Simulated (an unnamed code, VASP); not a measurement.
**Te: VASP beside the unnamed code**

The input INCAR:

```
ALGO = Normal
EDIFF = 1E-6
ENCUT = 520
GGA = PS
GGA_COMPAT = F
ISIF = 2
ISMEAR = -1
LASPH = T
LCHARG = F
LNONCOLLINEAR = T
LORBIT = 11
LORBMOM = T
LREAL = F
LSORBIT = T
LWAVE = F
MAGMOM = 0 0 0 0 0 0 0 0 0
NBANDS = 31
NELM = 150
PREC = Accurate
SIGMA = 0.05
```

The input KPOINTS:

```
k-points
0
Gamma
  7 7 5
```

File POSCAR:

```
Te
1.0
    3.8202894285     -2.1482026000      0.0000000000
    3.8202894285      2.1482026000      0.0000000000
   -0.0942908673      0.0000000000      5.9760906531
Te
3
Direct
    0.0000000000      0.0000000000      0.0000000000
    0.3094466100      0.3094466100      0.3388094900
    0.6905533900      0.6905533900      0.6611905100
```

File input.yaml:

```yaml
crystal:
  lattice:
    - [3.8202894285, -2.1482026, 0.0]
    - [3.8202894285, 2.1482026, 0.0]
    - [-0.0942908673, 0.0, 5.9760906531]
  atoms:
    - { symbol: Te, position: [0.0, 0.0, 0.0] }
    - { symbol: Te, position: [0.30944661, 0.30944661, 0.33880949] }
    - { symbol: Te, position: [0.69055339, 0.69055339, 0.66119051] }
hamiltonian:
  xc: pbesol
  pseudopotentials: { kind: paw_fr }
magnetization:
  noncollinear: true
  spin_orbit: true
kpoints:
  mp_grid: { grid: [7, 7, 5] }
  band_path:
    path:
      - [[0.0, 0.0, 0.0], [0.5, 0.5, -1.0], [0.106348683, 0.106348683, -1.4779432529], [0.5, 0.5, -0.5], [0.6725256635, 0.3274743365, -0.5]]
      - [[0.3274743365, -0.3274743365, 0.5], [0.0, 0.0, 0.5], [0.893651317, 0.893651317, 0.4779432529]]
      - [[0.5, 0.5, -1.0], [0.5449043427, 0.4550956573, -1.0]]
      - [[0.4550956573, -0.4550956573, 0.0], [0.0, 0.0, 0.0], [0.5, 0.0, -0.5]]
      - [[0.5, 0.0, 0.0], [0.0, 0.0, 0.0]]
    npoints: 14
scf:
  occupations: { method: fermi_dirac, width: 0.05 }
  n_extra_bands: 7
output:
  forces: true
  stress: true
  eigenvalues: true
  fatbands: false
  write_density: true
  write_potential: true
  elf: true
  volumetric_format: npy
```

Alike in both runs: functional PBEsol; k mesh 7 × 7 × 5; occupations fermi-dirac, width 0.05 eV; non-collinear spin, spin-orbit coupling.

```csv
,VASP,unnamed code
version,VASP 6.6.1,unnamed code
potentials or method,"VASP PAW PBE potentials, release 64 (Te)",unnamed-code PAW
plane-wave cutoff (eV),520,420
valence electrons in the cell,18,48
task,single point,band structure
```

|  | VASP | unnamed code | unnamed code less VASP |
| --- | --- | --- | --- |
| pressure (GPa) | -1.6 | -1.6 | -0.03 |
| traceless stress, the component that is largest in VASP (GPa) | -0.08 | -0.07 | +0.009 |
| rms of the force components (eV/Å) | 0.058 | 0.053 | -0.0043 |

VASP's potentials were made for PBE, not for PBEsol. Atom by atom the forces differ by 0.004 eV/Å (rms over components). VASP's potentials hold 18 valence electrons a cell and the unnamed code's 48, so a difference there can come from the potentials and not from the codes.

Cost of the runs:

- unnamed code: 137 s of wall time on 2 threads of an AMD EPYC 7R43 (Zen 3), started by `dft run input.yaml --threads 2 --pin off --max-ram 5632MiB --backend cpu --events-out ev --progress --plain --runs-dir out`.

Each time is that of a single run on a host shared with other jobs, which can slow it. A run may also have computed things that aren't shown. The unnamed code was a development build.
